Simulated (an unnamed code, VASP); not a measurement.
# Two plane-wave programs on Nb

Contents of INCAR:

```
PREC = Accurate
ENCUT = 520
EDIFF = 1E-6
ISMEAR = -1
SIGMA = 0.1
LREAL = False
LASPH = True
NELM = 80
ALGO = Normal
ISIF = 2
LWAVE = False
LCHARG = False
GGA = PE
NBANDS = 20
```

File KPOINTS:

```
regular mesh
0
Gamma
  15 15 15
```

The input POSCAR:

```
Nb
1.0
   -2.2925122344      2.2925122344      1.2780088233
    2.2925122344     -2.2925122344      1.2780088233
    2.2925122344      2.2925122344     -1.2780088233
Nb
2
Direct
   -0.3750000000     -0.1250000000     -0.2500000000
    0.3750000000      0.1250000000      0.2500000000
```

Input for the unnamed code:

```yaml
crystal:
  lattice:
    - [-2.2925122344, 2.2925122344, 1.2780088233]
    - [2.2925122344, -2.2925122344, 1.2780088233]
    - [2.2925122344, 2.2925122344, -1.2780088233]
  atoms:
    - { symbol: Nb, position: [-0.375, -0.125, -0.25] }
    - { symbol: Nb, position: [0.375, 0.125, 0.25] }
kpoints:
  mp_grid: { grid: [15, 15, 15] }
scf:
  occupations: { method: fermi_dirac, width: 0.1 }
hamiltonian:
  xc: pbe
  pseudopotentials: { kind: paw }
output:
  forces: true
  stress: true
  eigenvalues: true
  populations: true
  write_density: true
  write_potential: true
  elf: true
  volumetric_format: npy
```

Change from the starting cell: volume scaled by 0.7, PAW files.

Alike in both runs: task single point; functional PBE; k mesh 15 × 15 × 15; occupations fermi-dirac, width 0.1 eV; no spin polarisation.

|  | VASP | unnamed code |
| --- | --- | --- |
| version | VASP 6.6.1 | unnamed code |
| potentials or method | VASP PAW PBE potentials, release 64 (Nb_sv) | PAW with the unnamed code's default frozen-core files, scalar-relativistic |
| plane-wave cutoff (eV) | 520 | 420 |
| valence electrons in the cell | 26 | 26 |

The unnamed code gave:

* pressure (GPa): 101.0
* traceless stress, the component that is largest in VASP (GPa): 0.00

Task: What did VASP give for the same quantities?

Result: Pressure (GPa): 101.0; traceless stress, the component that is largest in VASP (GPa): -0.13.

Both programs put the cell under a high pressure, so it lies far from rest at this level.

Noted on VASP's run: the cell as given lies far from equilibrium.

Time and hardware:

- unnamed code: 11 s of wall time on 1 thread of an Arm Neoverse V1, started by `dft run input.yaml --threads 1 --pin off --max-ram 2048MiB --backend cpu --events-out ev --progress --plain --runs-dir out`.

Each run was timed once on a shared host, so it is rough. A time includes anything else that the run computed. The unnamed code was a development build. These times show the scale of the cost.
